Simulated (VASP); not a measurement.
# W (Pbcm) in VASP: notebook

W is run at these levels: PBEsol; tasks: single point.

Everything below comes from runs of VASP 6.6.1. Logs are shortened: lines on timing, memory, paths and dates and some standing lists are left out, and cuts for length are marked.

## (1) The cell of the first run

The structure is orthorhombic, space group Pbcm (No. 57). The conventional cell has a = 2.810 Å, b = 4.864 Å, c = 4.924 Å, α = 90.00°, β = 90.00°, γ = 90.00°. W (site symmetry m) has 12 W at 2.70 to 3.06 Å within 3.6 Å.

## (2) Single point, PBEsol

Input file INCAR:

```
SYSTEM = W
ALGO = Normal
EDIFF = 1E-6
ENCUT = 500
GGA = PS
GGA_COMPAT = .False.
ISIF = 2
ISMEAR = -1
LASPH = .True.
LCHARG = .False.
LREAL = .False.
LWAVE = .False.
NBANDS = 36
NELM = 120
PREC = Accurate
SIGMA = 0.1
```

Input file KPOINTS:

```
k-points
0
Gamma
  8 5 5
  0 0 0
```

Input file POSCAR:

```
W
1.0
    2.8096620000      0.0000000000      0.0000000000
    0.0000000000      4.8638700000      0.0000000000
    0.0000000000      0.0000000000      4.9236950000
W
4
Direct
    0.7931720008      0.5631570005      0.2500000000
    0.2068279992      0.0631570005      0.2500000000
    0.2068279992      0.4368429995      0.7500000000
    0.7931720008      0.9368429995      0.7500000000
```

Potentials or basis: VASP PAW PBE potentials, release 64 (W_sv).

The run is started by

```bash
cat potpaw_PBE.64/W_sv/POTCAR > POTCAR
mpirun -np 1 vasp_std > vasp.out
```

OUTCAR:

```text
SYSTEM = W
   EDIFF = 1E-6
   ENCUT = 500
   GGA = PS
   ISIF = 2
   ISMEAR = -1
   LASPH = .True.
   LREAL = .False.
   NELM = 120
   PREC = Accurate

 ion  position               nearest neighbor table
   1  0.793  0.563  0.250-   2 2.70   2 2.70   3 2.79   3 2.79   2 2.94   2 2.94   3 3.03   3 3.03
                             4 3.06   4 3.06
   2  0.207  0.063  0.250-   1 2.70   1 2.70   4 2.79   4 2.79   1 2.94   1 2.94   4 3.03   4 3.03
                             3 3.06   3 3.06
   3  0.207  0.437  0.750-   4 2.70   4 2.70   1 2.79   1 2.79   4 2.94   4 2.94   1 3.03   1 3.03
                             2 3.06   2 3.06
   4  0.793  0.937  0.750-   3 2.70   3 2.70   2 2.79   2 2.79   3 2.94   3 2.94   2 3.03   2 3.03
                             1 3.06   1 3.06

  LATTYP: Found a simple orthorhombic cell.
 ALAT       =     2.8096620000
 B/A-ratio  =     1.7311228183
 C/A-ratio  =     1.7524154151

  Lattice vectors:

 A1 = (   2.8096620000,   0.0000000000,   0.0000000000)
 A2 = (   0.0000000000,   4.8638700000,   0.0000000000)
 A3 = (   0.0000000000,   0.0000000000,   4.9236950000)

Analysis of symmetry for initial positions (statically):
=====================================================================
 Subroutine PRICEL returns:
 Original cell was already a primitive cell.

 Routine SETGRP: Setting up the symmetry group for a
 simple orthorhombic supercell.

 Subroutine GETGRP returns: Found  8 space group operations
 (whereof  2 operations were pure point group operations)
 out of a pool of  8 trial point group operations.

The static configuration has the point symmetry S_2 .
 The point group associated with its full space group is D_2h.

Analysis of symmetry for dynamics (positions and initial velocities):
=====================================================================
 Subroutine PRICEL returns:
 Original cell was already a primitive cell.

 Routine SETGRP: Setting up the symmetry group for a
 simple orthorhombic supercell.

 Subroutine GETGRP returns: Found  8 space group operations
 (whereof  2 operations were pure point group operations)
 out of a pool of  8 trial point group operations.

The dynamic configuration has the point symmetry S_2 .
 The point group associated with its full space group is D_2h.

 Subroutine INISYM returns: Found  8 space group operations
 (whereof  2 operations are pure point group operations),
 and found     1 'primitive' translations

----------------------------------------------------------------------------------------

[... 97 lines left out ...]
   LREAL  =      F    real-space projection
   EDIFFG = 0.1E-04   stopping-criterion for IOM
   NSW    =      0    number of steps for IOM
   IBRION =     -1    ionic relax: 0-MD 1-quasi-New 2-CG
   NFREE  =      0    steps in history (QN), initial steepest desc. (CG)
   ISIF   =      2    stress and relaxation
   ISYM   =      2    0-nonsym 1-usesym 2-fastsym
   POTIM  = 0.5000    time-step for ionic-motion
   TEBEG  =    0.0;   TEEND  =   0.0 temperature during run
   PSTRESS=    0.0 pullay stress
   NELECT =      56.0000    total number of electrons
   NUPDOWN=      -1.0000    fix difference up-down
   EMIN   =  10.00;   EMAX   =-10.00  energy-range for DOS
   EFERMI =   0.00;   METHOD = LEGACY
   ISMEAR =    -1;   SIGMA  =   0.10  broadening in eV -4-tet -1-fermi 0-gaus
   EFERMI_NEDOS =   21; number of points for ismear=-14 and -15
   IALGO  =     38    algorithm
   IMIX   =      4    mixing-type and parameters
     AMIX     =   0.40;   BMIX     =  1.00
     AMIX_MAG =   1.60;   BMIX_MAG =  1.00
  volume/ion in A,a.u.               =      16.82       113.52
  Fermi-wavevector in a.u.,A,eV,Ry     =   1.539909  2.910006 32.263772  2.371320
  Thomas-Fermi vector in A             =   2.646071
   LORBIT       =      0    0 simple, 1 ext, 2 COOP (PROOUT), +10 PAW based schemes
   GGA     = PS    functional components
   LHFCALC =     F    Hartree Fock is set to
   AEXX    =    0.0000 exact exchange contribution
   IVDW    =     0    specifies the selected vdW correction
   LEPSILON=     F    determine dielectric tensor
   LRPA    =     F    only Hartree local field effects (RPA)
 non-spin polarized calculation
  energy-cutoff  :      500.00
  volume of cell :       67.29
 maximum number of plane-waves:      1721
   NGX = 11   NGY = 17   NGZ = 17

 number of electron      56.0000013 magnetization

 Free energy of the ion-electron system (eV)
  ---------------------------------------------------
  ext. energy  EPLUGINS =         0.00000000
  ---------------------------------------------------
  free energy    TOTEN  =       -53.13239084 eV

  energy without entropy =      -53.01145013  energy(sigma->0) =      -53.07192048

 E-fermi :  10.1341     XC(G=0): -13.3981

 val. band max:       10.1296531481   @ k =   0.5000   0.2000   0.0000
 cond. band min:      10.1459432650   @ k =   0.1250   0.2000   0.2000
 fundamental gap:      0.0162901168
 Fermi energy:        10.1341465188

 k-point     1 :       0.0000    0.0000    0.0000
  band No.  band energies     occupation
      1     -63.6731      2.00000
      2     -63.5961      2.00000
      3     -63.5629      2.00000
      4     -63.5143      2.00000
      5     -28.4443      2.00000
      6     -28.3951      2.00000
[... 925 lines left out ...]
     35      13.9522      0.00000
     36      14.4020      0.00000

 [... further k-points ...]

------------------------ aborting loop because EDIFF is reached ----------------------------------------

  FORCE on cell =-STRESS in cart. coord.  units (eV):
  Direction    XX          YY          ZZ          XY          YZ          ZX
  --------------------------------------------------------------------------------------
  -------------------------------------------------------------------------------------
  Total       -4.5989930     -4.0991023     -4.1798144     -0.0000000      0.0000000      0.0000000
  in kB     -109.5080772    -97.6050221    -99.5268834     -0.0000000      0.0000000      0.0000000
  external PRESSURE =    -102.2133276 kB  Pullay stress =       0.0000000 kB

 VOLUME and BASIS-vectors are now :
 -----------------------------------------------------------------------------
  energy-cutoff  :      500.00
  volume of cell :       67.29
      direct lattice vectors                 reciprocal lattice vectors
     2.809662000  0.000000000  0.000000000     0.355914697  0.000000000  0.000000000
     0.000000000  4.863870000  0.000000000     0.000000000  0.205597600  0.000000000
     0.000000000  0.000000000  4.923695000     0.000000000  0.000000000  0.203099501

 POSITION                                       TOTAL-FORCE (eV/Angst)
 -----------------------------------------------------------------------------------
      2.22855      2.73912      1.23092        -0.038570     -0.043321     -0.000000
      0.58112      0.30719      1.23092         0.038570     -0.043321      0.000000
      0.58112      2.12475      3.69277         0.038570      0.043321      0.000000
      2.22855      4.55668      3.69277        -0.038570      0.043321      0.000000
 -----------------------------------------------------------------------------------
    total drift:                                0.000000      0.000000      0.000000

  FREE ENERGIE OF THE ION-ELECTRON SYSTEM (eV)
  ---------------------------------------------------
  free  energy   TOTEN  =       -53.1323908431 eV

  energy  without entropy=      -53.0114501253  energy(sigma->0) =      -53.07192048
```

stdout:

```text
POSCAR found type information on POSCAR W
 POSCAR found :  1 types and       4 ions
 scaLAPACK will be used
 -----------------------------------------------------------------------------
|                                                                             |
|                                                                             |
|     You enforced a specific xc type in the INCAR file but a different       |
|     I HOPE YOU KNOW WHAT YOU ARE DOING!                                     |
|                                                                             |
 -----------------------------------------------------------------------------

 LDA part: xc-table for (Slater+PW92), standard interpolation
 POSCAR, INCAR and KPOINTS ok, starting setup
 FFT: planning ... GRIDC
 FFT: planning ... GRID_SOFT
 FFT: planning ... GRID
 WAVECAR not read
 entering main loop
```

Wall time 2.5 min (1 thread of Intel Xeon 8481C, shared host); peak memory 0.21 GiB.

Results:

```
Free energy            : -53.1324 eV
Pressure               : -10.2 GPa
Largest force          : 0.058 eV/Å
Band gap on the k mesh : zero (bands 28 and 29 overlap by 1.29 eV)
```

Forces in eV/Å, atoms in the order of the input:
```
W   -0.039 -0.043  0.000
W    0.039 -0.043  0.000
W    0.039  0.043  0.000
W   -0.039  0.043  0.000
```

Caveat: the cell stands under tension; the PAW data sets were made with another functional, which shifts forces and pressure a little; spin-orbit coupling is left out, which moves the levels of the heavy elements.

## (3) Single point, PBEsol

Input file INCAR:

```
PREC = Accurate ; ENCUT = 500
EDIFF = 1E-6 ; ISMEAR = -1
SIGMA = 0.1 ; LREAL = F
LASPH = T ; NELM = 120
ALGO = Normal ; ISIF = 2
LWAVE = F ; LCHARG = F
GGA = PS ; NBANDS = 36
GGA_COMPAT = F
```

Input file KPOINTS:

```
Automatic mesh
0
Gamma
  8 5 5
```

POSCAR is that of step 2.

Potentials or basis: VASP PAW PBE potentials, release 64 (W_sv).

The run is started by

```bash
cat potpaw_PBE.64/W_sv/POTCAR > POTCAR
mpirun -np 1 vasp_std > vasp.out
```

Run time: 2.1 min. Hardware: 1 thread of Intel Xeon 8481C, shared host; peak memory 0.21 GiB.

It converged, with:

* Free energy: -53.1324 eV
* Pressure: -10.2 GPa
* Largest force: 0.058 eV/Å
* Band gap on the k mesh: zero (bands 28 and 29 overlap by 1.29 eV)

Forces on the atoms (eV/Å):
```
W   -0.039 -0.043  0.000
W    0.039 -0.043  0.000
W    0.039  0.043  0.000
W   -0.039  0.043  0.000
```

Stress tensor (GPa, compression positive):
```
-10.95   0.00   0.00
  0.00  -9.76   0.00
  0.00   0.00  -9.95
```

Levels at points of the mesh, in eV from the Fermi level:
| k point | band 25 | band 26 | band 27 | band 28 | band 29 | band 30 | band 31 | band 32 |
| --- | --- | --- | --- | --- | --- | --- | --- | --- |
| (0.00, 0.00, 0.00) | -0.44 | -0.37 | -0.36 | -0.33 | -0.29 | -0.15 | 0.54 | 1.55 |
| (0.50, 0.00, 0.00) | -1.82 | -1.75 | -1.27 | -1.05 | 0.11 | 0.21 | 0.54 | 2.93 |

Caveat: the cell stands under tension; the PAW data sets were made with another functional, which shifts forces and pressure a little; spin-orbit coupling is left out, which moves the levels of the heavy elements.
